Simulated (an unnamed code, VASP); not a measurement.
# BaTiO3: VASP beside the unnamed code

POSCAR

```
BaTiO3
1.0
    3.9841000000      0.0000000000      0.0000000000
    0.0000000000      2.8370500000      2.8458000000
    0.0000000000     -2.8370500000      2.8458000000
Ba Ti O
1 1 3
Direct
    0.0000000000      0.0000000000      0.0000000000
    0.5000000000      0.5079000000      0.5079000000
    0.0000000000      0.4921000000      0.4921000000
    0.5000000000      0.5025100000      0.9937100000
    0.5000000000      0.9937100000      0.5025100000
```

File INCAR.step1:

```
ALGO = Normal
EDIFF = 1E-4
ENCUT = 520
GGA = PE
ISMEAR = 0
LASPH = T
LCHARG = F
LREAL = F
LWAVE = T
NBANDS = 28
NELM = 80
PREC = Accurate
SIGMA = 0.02
```

INCAR.step2

```
ALGO = Normal
EDIFF = 1E-6
ENCUT = 520
ISIF = 2
ISMEAR = 0
ISTART = 1
LASPH = T
LCHARG = T
LELF = T
LMIXTAU = T
LREAL = F
LVHAR = T
LWAVE = F
METAGGA = R2SCAN
NBANDS = 28
NELM = 80
PREC = Accurate
SIGMA = 0.02
```

File KPOINTS:

```
k-points
0
Gamma
  8 8 8
```

Input for the unnamed code:

```yaml
crystal:
  lattice:
    - [3.9841, 0.0, 0.0]
    - [0.0, 2.83705, 2.8458]
    - [0.0, -2.83705, 2.8458]
  atoms:
    - { symbol: Ba, position: [0.0, 0.0, 0.0] }
    - { symbol: Ti, position: [0.5, 0.5079, 0.5079] }
    - { symbol: O, position: [0.0, 0.4921, 0.4921] }
    - { symbol: O, position: [0.5, 0.50251, 0.99371] }
    - { symbol: O, position: [0.5, 0.99371, 0.50251] }
basis:
  ecutwfc: 500
kpoints:
  mp_grid: { grid: [8, 8, 8] }
hamiltonian:
  xc: r2scan
scf:
  occupations: { method: gaussian, width: 0.02 }
output:
  forces: true
  stress: true
  eigenvalues: true
  populations: true
```

Alike in both runs: task single point; functional r2SCAN; k mesh 8 × 8 × 8; occupations gaussian, width 0.02 eV; no spin polarisation.

|  | VASP | unnamed code |
| --- | --- | --- |
| version | VASP 6.6.1 | unnamed code |
| potentials or method | VASP PAW PBE potentials, release 64 (Ba_sv, Ti_sv, O) | scalar-relativistic, plane waves, PAW |
| plane-wave cutoff (eV) | 520 | 500 |
| valence electrons in the cell | 40 | 40 |

VASP gave:

```
gap on the k mesh at the Fermi level (eV)                     : 2.18
least direct gap on the mesh (eV)                             : 2.37
pressure (GPa)                                                : 0.6
traceless stress, the component that is largest in VASP (GPa) : -0.74
rms of the force components (eV/Å)                            : 0.090
```

Question: Estimate the unnamed code's values.

Answer: gap on the k mesh at the Fermi level (eV): 2.20; least direct gap on the mesh (eV): 2.35; pressure (GPa): -1.3; traceless stress, the component that is largest in VASP (GPa): -0.73; rms of the force components (eV/Å): 0.106.

VASP's potentials were made for PBE, not for r2SCAN. Atom by atom the forces differ by 0.023 eV/Å (rms over components).

Neither program's run includes spin-orbit coupling.

How long it took:

|  | VASP | unnamed code |
| --- | --- | --- |
| wall time | not given | 76 s |
| run on | 1 core | 1 thread |
| processor | Intel Xeon 8259CL | Intel Xeon at 2.5 GHz (Skylake/Cascade Lake) |
| launch command | `mpirun -np 1 vasp_std > vasp.out` | `dft run input.yaml --threads 1 --pin off --max-ram 2560MiB --backend cpu --events-out ev --progress --plain --runs-dir out` |

Each time is that of a single run on a shared host, so it is rough. A run may also have computed things that aren't shown. The unnamed code was a development build. These times show the scale of the cost.
